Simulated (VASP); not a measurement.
# Se (P6/mmm) in VASP: relaxation of cell and atoms with PBE

Aim: the relaxation of cell and atoms of Se with PBE.

All numbers are computed with VASP 6.6.1; they aren't measurements. Logs are shortened: lines on timing, memory, paths and dates and some standing lists are left out, and cuts for length are marked.

### Step 1. The cell of the first run

Symmetry: P6/mmm, No. 191, hexagonal system. The conventional cell has a = 4.951 Å, b = 4.951 Å, c = 2.662 Å, α = 90.00°, β = 90.00°, γ = 120.00°. Se (site symmetry 6/mmm) has 14 Se at 2.66 to 3.15 Å within 3.5 Å. Se (site symmetry -6m2) has 11 Se at 2.66 to 3.15 Å within 3.5 Å.

This isn't the form of Se at room conditions, which is trigonal, of chains.

### Step 2. Relaxation of cell and atoms, PBE, target pressure 8.6 GPa, at which the enthalpy is minimised

File INCAR:

```
PREC = Accurate ; ENCUT = 600
EDIFF = 1E-6 ; ISMEAR = -1
SIGMA = 0.05 ; LREAL = F
LASPH = T ; NELM = 80
ALGO = Normal ; ISIF = 3
LWAVE = F ; LCHARG = F
GGA = PE ; IBRION = 2
NSW = 32 ; EDIFFG = -0.005
PSTRESS = 86.0
```

File KPOINTS:

```
regular mesh
0
Gamma
  8 8 11
```

File POSCAR:

```
Se
1.0
    4.9513493703      0.0000000000      0.0000000000
   -2.4756746851      4.2879943377      0.0000000000
    0.0000000000      0.0000000000      2.6620219323
Se
3
Direct
    0.0000000000      0.0000000000      0.0000000000
    0.3333333333      0.6666666667      0.5000000000
    0.6666666667      0.3333333333      0.5000000000
```

Potentials or basis: VASP PAW PBE potentials, release 64 (Se).

On the command line:

```bash
$ cat potpaw_PBE.64/Se/POTCAR > POTCAR
$ mpirun -np 1 vasp_std > vasp.out
```

OUTCAR:

```text
PREC = Accurate
   ENCUT = 600
   EDIFF = 1E-6
   ISMEAR = -1
   LREAL = F
   LASPH = T
   NELM = 80
   ISIF = 3
   GGA = PE
   IBRION = 2
   NSW = 32
   EDIFFG = -0.005
   PSTRESS = 86.0

 ion  position               nearest neighbor table
   1  0.000  0.000  0.000-
   2  0.333  0.667  0.500-
   3  0.667  0.333  0.500-

  LATTYP: Found a hexagonal cell.
 ALAT       =     4.9513493703
 C/A-ratio  =     0.5376356490

  Lattice vectors:

 A1 = (   4.9513493703,   0.0000000000,   0.0000000000)
 A2 = (  -2.4756746851,   4.2879943377,   0.0000000000)
 A3 = (   0.0000000000,   0.0000000000,   2.6620219323)

Analysis of symmetry for initial positions (statically):
=====================================================================
 Subroutine PRICEL returns:
 Original cell was already a primitive cell.

 Routine SETGRP: Setting up the symmetry group for a
 hexagonal supercell.

 Subroutine GETGRP returns: Found 24 space group operations
 (whereof 24 operations were pure point group operations)
 out of a pool of 24 trial point group operations.

The static configuration has the point symmetry D_6h.

Analysis of symmetry for dynamics (positions and initial velocities):
=====================================================================
 Subroutine PRICEL returns:
 Original cell was already a primitive cell.

 Routine SETGRP: Setting up the symmetry group for a
 hexagonal supercell.

 Subroutine GETGRP returns: Found 24 space group operations
 (whereof 24 operations were pure point group operations)
 out of a pool of 24 trial point group operations.

The dynamic configuration has the point symmetry D_6h.

 Subroutine INISYM returns: Found 24 space group operations
 (whereof 24 operations are pure point group operations),
 and found     1 'primitive' translations

----------------------------------------------------------------------------------------

                                     Primitive cell

  volume of cell :      56.5183

  direct lattice vectors                    reciprocal lattice vectors
     4.951349370  0.000000000  0.000000000     0.201965146  0.116604632  0.000000000
    -2.475674685  4.287994338  0.000000000     0.000000000  0.233209263  0.000000000
     0.000000000  0.000000000  2.662021932     0.000000000  0.000000000  0.375654305

  length of vectors
     4.951349370  4.951349370  2.662021932     0.233209263  0.233209263  0.375654305

  position of ions in fractional coordinates (direct lattice)
     0.000000000  0.000000000  0.000000000
     0.333333333  0.666666667  0.500000000
     0.666666667  0.333333333  0.500000000

  ion indices of the primitive-cell ions
   primitive index   ion index
                 1           1
                 2           2
                 3           3

----------------------------------------------------------------------------------------

 KPOINTS: regular mesh

Automatic generation of k-mesh.
 Grid dimensions read from file:
 generate k-points for:    8    8   11

 Generating k-lattice:

  Cartesian coordinates                     Fractional coordinates (reciprocal lattice)
     0.025245643  0.014575579  0.000000000     0.125000000  0.000000000  0.000000000
     0.000000000  0.029151158  0.000000000     0.000000000  0.125000000  0.000000000
     0.000000000  0.000000000  0.034150391     0.000000000  0.000000000  0.090909091

  Length of vectors
     0.029151158  0.029151158  0.034150391

  Shift w.r.t. Gamma in fractional coordinates (k-lattice)
     0.000000000  0.000000000  0.000000000

 Subroutine IBZKPT returns following result:
 ===========================================

 Found     60 irreducible k-points:

 Following reciprocal coordinates:
            Coordinates               Weight
  0.000000  0.000000  0.000000      1.000000
  0.125000  0.000000  0.000000      6.000000
  0.250000  0.000000  0.000000      6.000000
  0.375000  0.000000  0.000000      6.000000
  0.500000  0.000000  0.000000      3.000000
  0.125000  0.125000  0.000000      6.000000
[... 16 lines left out ...]
  0.250000  0.000000  0.181818     12.000000
  0.375000  0.000000  0.181818     12.000000
 [... further k-points ...]
   k-points           NKPTS =     60   k-points in BZ     NKDIM =     60   number of bands    NBANDS=     13
   number of dos      NEDOS =    301   number of ions     NIONS =      3
   total plane-waves  NPLWV =  38400
   dimension x,y,z NGX =    40 NGY =   40 NGZ =   24
   dimension x,y,z NGXF=    80 NGYF=   80 NGZF=   48
   ions per type =               3
   NGX,Y,Z   is equivalent  to a cutoff of  13.43, 13.43, 14.99 a.u.
   NGXF,Y,Z  is equivalent  to a cutoff of  26.86, 26.86, 29.98 a.u.
 SYSTEM =  unknown system
   PREC   = accura    normal or accurate (medium, high low for compatibility)
   ISTART =      0    job   : 0-new  1-cont  2-samecut
   ICHARG =      2    charge: 1-file 2-atom 10-const
   ISPIN  =      1    spin polarized calculation?
   LNONCOLLINEAR =      F non collinear calculations
   LSORBIT =      F    spin-orbit coupling
   LASPH  =      T    aspherical Exc in radial PAW
   ENCUT  =  600.0 eV  44.10 Ry    6.64 a.u.   9.89  9.89  5.32*2*pi/ulx,y,z
   NELM   =     80;   NELMIN=  2; NELMDL= -5     # of ELM steps
   EDIFF  = 0.1E-05   stopping-criterion for ELM
   LREAL  =      F    real-space projection
   EDIFFG = -.5E-02   stopping-criterion for IOM
   NSW    =     32    number of steps for IOM
   IBRION =      2    ionic relax: 0-MD 1-quasi-New 2-CG
   NFREE  =      1    steps in history (QN), initial steepest desc. (CG)
   ISIF   =      3    stress and relaxation
   ISYM   =      2    0-nonsym 1-usesym 2-fastsym
   POTIM  = 0.5000    time-step for ionic-motion
   TEBEG  =    0.0;   TEEND  =   0.0 temperature during run
   PSTRESS=   86.0 pullay stress
   NELECT =      18.0000    total number of electrons
   NUPDOWN=      -1.0000    fix difference up-down
   EMIN   =  10.00;   EMAX   =-10.00  energy-range for DOS
   EFERMI =   0.00;   METHOD = LEGACY
   ISMEAR =    -1;   SIGMA  =   0.05  broadening in eV -4-tet -1-fermi 0-gaus
   EFERMI_NEDOS =   21; number of points for ismear=-14 and -15
   IALGO  =     38    algorithm
   IMIX   =      4    mixing-type and parameters
     AMIX     =   0.40;   BMIX     =  1.00
     AMIX_MAG =   1.60;   BMIX_MAG =  1.00
  volume/ion in A,a.u.               =      18.84       127.13
  Fermi-wavevector in a.u.,A,eV,Ry     =   1.117985  2.112685 17.005783  1.249890
  Thomas-Fermi vector in A             =   2.254612
   LORBIT       =      0    0 simple, 1 ext, 2 COOP (PROOUT), +10 PAW based schemes
   GGA     = PE    functional components
   LHFCALC =     F    Hartree Fock is set to
   AEXX    =    0.0000 exact exchange contribution
   IVDW    =     0    specifies the selected vdW correction
   LEPSILON=     F    determine dielectric tensor
   LRPA    =     F    only Hartree local field effects (RPA)
 conjugate gradient relaxation of ions
 non-spin polarized calculation
  energy-cutoff  :      600.00
  volume of cell :       56.52
 maximum number of plane-waves:      1910
 NGX is ok and might be reduce to    40

--------------------------------------- Ionic step        1  -------------------------------------------

 number of electron      18.0000000 magnetization

 Free energy of the ion-electron system (eV)
  ---------------------------------------------------
  ext. energy  EPLUGINS =         0.00000000
  ---------------------------------------------------
  free energy    TOTEN  =        -8.63615764 eV

  energy without entropy =       -8.62159019  energy(sigma->0) =       -8.62887392

------------------------ aborting loop because EDIFF is reached ----------------------------------------

  FORCE on cell =-STRESS in cart. coord.  units (eV):
  Direction    XX          YY          ZZ          XY          YZ          ZX
  --------------------------------------------------------------------------------------
  -------------------------------------------------------------------------------------
  Total        3.0414163      3.0414163      3.0563226      0.0000000      0.0000000      0.0000000
  in kB       86.2178209     86.2178209     86.6403844      0.0000000      0.0000000      0.0000000
  external PRESSURE =       0.3586754 kB  Pullay stress =      86.0000000 kB
[... 63 lines left out ...]
  enthalpy is  TOTEN    =        -5.6024267537 eV   P V=        3.0355845175

--------------------------------------- Ionic step        3  -------------------------------------------

 number of electron      18.0000000 magnetization

 Free energy of the ion-electron system (eV)
  ---------------------------------------------------
  ext. energy  EPLUGINS =         0.00000000
  ---------------------------------------------------
  free energy    TOTEN  =        -8.63728165 eV

  energy without entropy =       -8.62271713  energy(sigma->0) =       -8.62999939

 E-fermi :   6.5334     XC(G=0): -10.9246

 val. band max:        6.5256291661   @ k =   0.5000   0.0000   0.4545
 cond. band min:       6.5386838750   @ k =   0.2500   0.0000   0.0000
 fundamental gap:      0.0130547089
 Fermi energy:         6.5334029422

 k-point     1 :       0.0000    0.0000    0.0000
  band No.  band energies     occupation
      1     -10.4907      2.00000
      2      -6.7315      2.00000
      3      -6.5622      2.00000
      4       0.7147      2.00000
      5       0.7147      2.00000
      6       1.1233      2.00000
      7       1.1233      2.00000
      8       8.8075      0.00000
      9       8.9466      0.00000
     10       8.9466      0.00000
     11      11.3319      0.00000
     12      11.6141      0.00000
     13      14.6717      0.00000
[... 353 lines left out ...]
 k-point    24 :       0.3750    0.0000    0.1818
  band No.  band energies     occupation
      1      -8.9661      2.00000
      2      -7.5271      2.00000
      3      -6.5700      2.00000
      4      -0.2026      2.00000
      5       2.1140      2.00000
      6       4.9187      2.00000
      7       4.9667      2.00000
      8       5.1762      2.00000
      9       6.2610      1.99143
     10       6.9724      0.00031
     11       7.3973      0.00000
     12       7.5049      0.00000
     13      14.4285      0.00000

 [... further k-points ...]

------------------------ aborting loop because EDIFF is reached ----------------------------------------

  FORCE on cell =-STRESS in cart. coord.  units (eV):
  Direction    XX          YY          ZZ          XY          YZ          ZX
  --------------------------------------------------------------------------------------
  -------------------------------------------------------------------------------------
  Total        3.0379076      3.0379076      3.0345105      0.0000000      0.0000000      0.0000000
  in kB       86.0865535     86.0865535     85.9902897      0.0000000      0.0000000      0.0000000
  external PRESSURE =       0.0544656 kB  Pullay stress =      86.0000000 kB
[... 18 lines left out ...]
  FREE ENERGIE OF THE ION-ELECTRON SYSTEM (eV)
  ---------------------------------------------------
  free  energy   TOTEN  =        -8.6372816459 eV

  energy  without entropy=       -8.6227171255  energy(sigma->0) =       -8.62999939

  enthalpy is  TOTEN    =        -5.6024284801 eV   P V=        3.0348531658

 reached required accuracy - stopping structural energy minimisation
```

It took 55 s on 1 thread of Intel Xeon Platinum 8259CL at 2.50GHz (Skylake/Cascade Lake), shared host; peak memory 0.21 GiB.

What came out:

- Free energy: -8.6373 eV
- Relaxed volume: 18.85 Å³/atom
- Relaxed cell: a = 4.952 Å, b = 4.952 Å, c = 2.663 Å, α = 90.00°, β = 90.00°, γ = 120.00°
- Space group after relaxing (to 0.1 Å): P6/mmm (No. 191)
- Energy change on relaxing (the run minimises the enthalpy): -0.4 meV/atom
- Ionic steps: 3
- Pressure after relaxing: 8.6 GPa
- Band gap on the k mesh: zero (bands 9 and 10 overlap by 5.36 eV)

The path:
| step | energy change (eV) | largest force (eV/Å) | pressure (GPa) | volume (Å³) |
| --- | --- | --- | --- | --- |
| 1 | 0.0000 | 0.0000 | 8.64 | 56.52 |
| 2 | -0.0019 | 0.0000 | 8.58 | 56.55 |
| 3 | -0.0011 | 0.0000 | 8.61 | 56.54 |

Final structure:
```
Se
1.0
     4.95172    0.00000    0.00000
    -2.47586    4.28831    0.00000
     0.00000    0.00000    2.66261
Se
3
Cartesian
  0.0000 0.0000 2.6626
  0.0000 2.8589 1.3313
  2.4759 1.4294 1.3313
```

Caveat: the cell is relaxed towards a set pressure, so the run minimises the enthalpy, not the energy.
